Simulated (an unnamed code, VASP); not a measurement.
## Ta: VASP beside the unnamed code

The input INCAR:

```
ALGO = Normal ; EDIFF = 1E-6
ENCUT = 520 ; GGA = PS
ISIF = 2 ; ISMEAR = 0
LASPH = True ; LCHARG = False
LREAL = False ; LWAVE = False
NBANDS = 12 ; NELM = 100
PREC = Accurate ; SIGMA = 0.15
```

KPOINTS

```
k-points
0
Gamma
  20 20 20
```

POSCAR

```
Ta
1.0
   -1.6402286350      1.6402286350      1.5582172032
    1.6402286350     -1.6402286350      1.5582172032
    1.6402286350      1.6402286350     -1.5582172032
Ta
1
Direct
    0.0000000000      0.0000000000      0.0000000000
```

Input for the unnamed code:

```yaml
crystal:
  lattice:
    - [-1.640228635, 1.640228635, 1.5582172032]
    - [1.640228635, -1.640228635, 1.5582172032]
    - [1.640228635, 1.640228635, -1.5582172032]
  atoms:
    - { symbol: Ta, position: [0.0, 0.0, 0.0] }
basis:
  ecutwfc: 420
kpoints:
  mp_grid: { grid: [20, 20, 20] }
hamiltonian:
  xc: pbesol
  pseudopotentials: { kind: paw, paw: { folder: soft_1 } }
scf:
  occupations: { method: gaussian, width: 0.15 }
output:
  forces: true
  stress: true
  eigenvalues: true
```

Change from the starting cell: normal strain along x +0.0000, normal strain along z -0.0500.

Alike in both runs: task single point; functional PBEsol; k mesh 20 × 20 × 20; occupations gaussian, width 0.15 eV; no spin polarisation.

|  | VASP | unnamed code |
| --- | --- | --- |
| version | VASP 6.6.1 | unnamed code |
| potentials or method | VASP PAW PBE potentials, release 64 (Ta_pv) | scalar-relativistic, plane waves, PAW |
| plane-wave cutoff (eV) | 520 | 420 |
| valence electrons in the cell | 11 | 13 |

|  | VASP | unnamed code | unnamed code less VASP |
| --- | --- | --- | --- |
| gap on the k mesh at the Fermi level (eV) | none | none | - |
| pressure (GPa) | 12.6 | 12.3 | -0.33 |
| traceless stress, the component that is largest in VASP (GPa) | 4.55 | 4.54 | -0.005 |

VASP's potentials were made for PBE, not for PBEsol, and the unnamed code warns of the same on its side. A gap of «none» marks a metal or a gap that the smearing closes. With one functional, cell and mesh, what is left measures potentials, basis and numerics. VASP's potentials hold 11 valence electrons a cell and the unnamed code's 13, so a difference there can come from the potentials and not from the codes.

Spin-orbit coupling is off throughout.

Cost of the runs:

- unnamed code: 5.3 s of wall time on 1 thread of an Arm Neoverse V2, started by `dft run input.yaml --threads 1 --pin off --max-ram 2048MiB --backend cpu --events-out ev --progress --plain --runs-dir out`.

Each time is that of a single run on a shared host, so it is rough. A time includes anything else that the run computed. The unnamed code was a development build.
